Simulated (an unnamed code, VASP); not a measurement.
**Two plane-wave programs on TaN**

```
CELL_PARAMETERS angstrom
2.93800 0.00000 0.00000
-1.46900 2.54438 0.00000
0.00000 0.00000 2.88300
ATOMIC_POSITIONS crystal
Ta 0.33333 0.66667 0.50000
N 0.01965 0.03930 0.00000
```

Alike in both runs: task single point; functional r2SCAN; k mesh 18 × 18 × 16; occupations gaussian, width 0.15 eV; no spin polarisation.

|  | VASP | unnamed code |
| --- | --- | --- |
| version | VASP 6.6.1 | unnamed code |
| potentials or method | VASP PAW PBE potentials, release 64 (Ta_pv, N) | scalar-relativistic, plane waves, PAW |
| plane-wave cutoff (eV) | 520 | 500 |
| valence electrons in the cell | 16 | 18 |

|  | VASP | unnamed code | unnamed code less VASP |
| --- | --- | --- | --- |
| gap on the k mesh at the Fermi level (eV) | none | none | - |
| pressure (GPa) | 2.9 | 1.2 | -1.64 |
| traceless stress, the component that is largest in VASP (GPa) | -2.44 | -2.26 | +0.180 |
| rms of the force components (eV/Å) | 0.811 | 0.806 | -0.0048 |

VASP's potentials were made for PBE, not for r2SCAN. Atom by atom the forces differ by 0.005 eV/Å (rms over components). A gap of «none» marks a metal or a gap that the smearing closes. VASP's potentials hold 16 valence electrons a cell and the unnamed code's 18, so a difference there can come from the potentials and not from the codes.

Neither program's run includes spin-orbit coupling.

Run times:

|  | VASP | unnamed code |
| --- | --- | --- |
| wall time | not given | 15 s |
| run on | 1 core | 1 thread |
| processor | Intel Xeon Platinum 8488C (Sapphire Rapids) | AMD EPYC 9R45 (Zen 5) |
| launch command | `mpirun -np 1 vasp_std > vasp.out` | `dft run input.yaml --threads 1 --pin off --max-ram 2560MiB --backend cpu --events-out ev --progress --plain --runs-dir out` |

Each time is that of a single run on a host shared with other jobs, which can slow it. A time includes anything else that the run computed. The unnamed code was a development build. These times show the scale of the cost.
